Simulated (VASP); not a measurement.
# Sb2S5 (P6/mmm) in VASP: notebook, part 2 of 2

VASP 6.6.1.

## (3) Single point, PBE

This run uses another cell than the first one, of 27.91 Å³/atom.

INCAR reads:

```
PREC = Accurate
ENCUT = 500
EDIFF = 1E-6
ISMEAR = 0
SIGMA = 0.15
LREAL = F
LASPH = T
NELM = 120
ALGO = Normal
ISIF = 2
LWAVE = F
LCHARG = F
GGA = PE
NBANDS = 29
GGA_COMPAT = F
```

KPOINTS reads:

```
Automatic mesh
0
Gamma
  3 3 2
```

POSCAR reads:

```
Sb2S5
1.0
    5.2706262407      0.0000000027      0.0000000000
   -2.6353131227      4.5644962170      0.0000000000
    0.0000000000      0.0000000000      8.1208483138
Sb S
2 5
Direct
    0.0000000000      0.0000000000      0.1904937420
    0.0000000000      0.0000000000      0.8095062580
    0.3333333333      0.6666666667      0.1252914572
    0.6666666667      0.3333333333      0.1252914572
    0.6666666667      0.3333333333      0.8747085428
    0.3333333333      0.6666666667      0.8747085428
    0.0000000000      0.0000000000      0.5000000000
```

Potentials or basis: VASP PAW PBE potentials, release 64 (Sb, S).

Run with:

```sh
$ cat potpaw_PBE.64/Sb/POTCAR potpaw_PBE.64/S/POTCAR > POTCAR
$ mpirun -np 1 vasp_std > vasp.out
```

OUTCAR:

```text
PREC = Accurate
   ENCUT = 500
   EDIFF = 1E-6
   ISMEAR = 0
   LREAL = F
   LASPH = T
   NELM = 120
   ISIF = 2
   GGA = PE

 ion  position               nearest neighbor table
   1  0.000  0.000  0.190-   7 2.51   4 3.09   3 3.09   4 3.09   3 3.09   4 3.09   3 3.09   2 3.09

   2  0.000  0.000  0.810-   7 2.51   6 3.09   5 3.09   5 3.09   6 3.09   5 3.09   6 3.09   1 3.09

   3  0.333  0.667  0.125-   6 2.03   1 3.09   1 3.09   1 3.09
   4  0.667  0.333  0.125-   5 2.03   1 3.09   1 3.09   1 3.09
   5  0.667  0.333  0.875-   4 2.03   2 3.09   2 3.09   2 3.09
   6  0.333  0.667  0.875-   3 2.03   2 3.09   2 3.09   2 3.09
   7  0.000  0.000  0.500-   1 2.51   2 2.51

  LATTYP: Found a hexagonal cell.
 ALAT       =     5.2706262407
 C/A-ratio  =     1.5407748421

  Lattice vectors:

 A1 = (   5.2706262407,   0.0000000027,   0.0000000000)
 A2 = (  -2.6353131227,   4.5644962170,   0.0000000000)
 A3 = (   0.0000000000,   0.0000000000,   8.1208483138)

Analysis of symmetry for initial positions (statically):
=====================================================================
 Subroutine PRICEL returns:
 Original cell was already a primitive cell.

 Routine SETGRP: Setting up the symmetry group for a
 hexagonal supercell.

 Subroutine GETGRP returns: Found 24 space group operations
 (whereof 24 operations were pure point group operations)
 out of a pool of 24 trial point group operations.

The static configuration has the point symmetry D_6h.

Analysis of symmetry for dynamics (positions and initial velocities):
=====================================================================
 Subroutine PRICEL returns:
 Original cell was already a primitive cell.

 Routine SETGRP: Setting up the symmetry group for a
 hexagonal supercell.

 Subroutine GETGRP returns: Found 24 space group operations
 (whereof 24 operations were pure point group operations)
 out of a pool of 24 trial point group operations.

[... 113 lines left out ...]
  Fermi-wavevector in a.u.,A,eV,Ry     =   0.964886  1.823370 12.667092  0.931005
  Thomas-Fermi vector in A             =   2.094556
   LORBIT       =      0    0 simple, 1 ext, 2 COOP (PROOUT), +10 PAW based schemes
   GGA     = PE    functional components
   LHFCALC =     F    Hartree Fock is set to
   AEXX    =    0.0000 exact exchange contribution
   IVDW    =     0    specifies the selected vdW correction
   LEPSILON=     F    determine dielectric tensor
   LRPA    =     F    only Hartree local field effects (RPA)
 non-spin polarized calculation
 Gauss-broadening in eV      SIGMA  =   0.15
  energy-cutoff  :      500.00
  volume of cell :      195.37
 maximum number of plane-waves:      5057
 NGX is ok and might be reduce to    40
   NGX = 19   NGY = 19   NGZ = 29

 number of electron      39.9999997 magnetization

 Free energy of the ion-electron system (eV)
  ---------------------------------------------------
  ext. energy  EPLUGINS =         0.00000000
  ---------------------------------------------------
  free energy    TOTEN  =       -27.20339631 eV

  energy without entropy =      -27.14411411  energy(sigma->0) =      -27.17375521

 E-fermi :   3.9172     XC(G=0):  -8.3892

 val. band max:        3.8688150452   @ k =   0.3333   0.0000   0.5000
 cond. band min:       3.9211276738   @ k =   0.3333   0.0000   0.5000
 fundamental gap:      0.0523126286
 Fermi energy:         3.9172405097

 k-point     1 :       0.0000    0.0000    0.0000
  band No.  band energies     occupation
      1     -12.5508      2.00000
      2     -10.9410      2.00000
      3      -8.6518      2.00000
      4      -8.5965      2.00000
      5      -6.4084      2.00000
      6      -4.9302      2.00000
[... 181 lines left out ...]
     28       7.0991      0.00000
     29       9.3218      0.00000

------------------------ aborting loop because EDIFF is reached ----------------------------------------

  FORCE on cell =-STRESS in cart. coord.  units (eV):
  Direction    XX          YY          ZZ          XY          YZ          ZX
  --------------------------------------------------------------------------------------
  -------------------------------------------------------------------------------------
  Total       -0.1790549     -0.1790549     -0.6399177      0.0000000     -0.0000000     -0.0000000
  in kB       -1.4683864     -1.4683864     -5.2478118      0.0000000     -0.0000000     -0.0000000
  external PRESSURE =      -2.7281948 kB  Pullay stress =       0.0000000 kB

 VOLUME and BASIS-vectors are now :
 -----------------------------------------------------------------------------
  energy-cutoff  :      500.00
  volume of cell :      195.37
      direct lattice vectors                 reciprocal lattice vectors
     5.270626241  0.000000003  0.000000000     0.189730775  0.109541114  0.000000000
    -2.635313123  4.564496217  0.000000000    -0.000000000  0.219082228  0.000000000
     0.000000000  0.000000000  8.120848314     0.000000000  0.000000000  0.123139845

 POSITION                                       TOTAL-FORCE (eV/Angst)
 -----------------------------------------------------------------------------------
      0.00000      0.00000      1.54697        -0.000000     -0.000000     -0.013944
      0.00000      0.00000      6.57388        -0.000000     -0.000000      0.013944
     -0.00000      3.04300      1.01747        -0.000000      0.000000     -0.143841
      2.63531      1.52150      1.01747         0.000000     -0.000000     -0.143841
      2.63531      1.52150      7.10338         0.000000     -0.000000      0.143841
     -0.00000      3.04300      7.10338        -0.000000      0.000000      0.143841
      0.00000      0.00000      4.06042        -0.000000     -0.000000      0.000000
 -----------------------------------------------------------------------------------
    total drift:                                0.000000      0.000000      0.000000

  FREE ENERGIE OF THE ION-ELECTRON SYSTEM (eV)
  ---------------------------------------------------
  free  energy   TOTEN  =       -27.2033963116 eV

  energy  without entropy=      -27.1441141129  energy(sigma->0) =      -27.17375521
```

Run time: 37 s. Hardware: 1 thread of Intel Xeon 8481C, shared host; peak memory 0.29 GiB.

Results:

```
Free energy            : -27.2034 eV
Pressure               : -0.3 GPa
Largest force          : 0.144 eV/Å
Band gap on the k mesh : zero (bands 20 and 21 overlap by 1.47 eV)
```

Forces on the atoms (eV/Å):
```
Sb   0.000  0.000 -0.014
Sb   0.000  0.000  0.014
S    0.000  0.000 -0.144
S    0.000  0.000 -0.144
S    0.000  0.000  0.144
S    0.000  0.000  0.144
S    0.000  0.000  0.000
```

Caveat: the k points lie up to 0.46 Å⁻¹ apart, too coarse for converged energies and pressures of a metal; spin-orbit coupling is left out, which moves the levels of the heavy elements.

The gap in the log of VASP goes by the Fermi energy; the results here count the filled bands.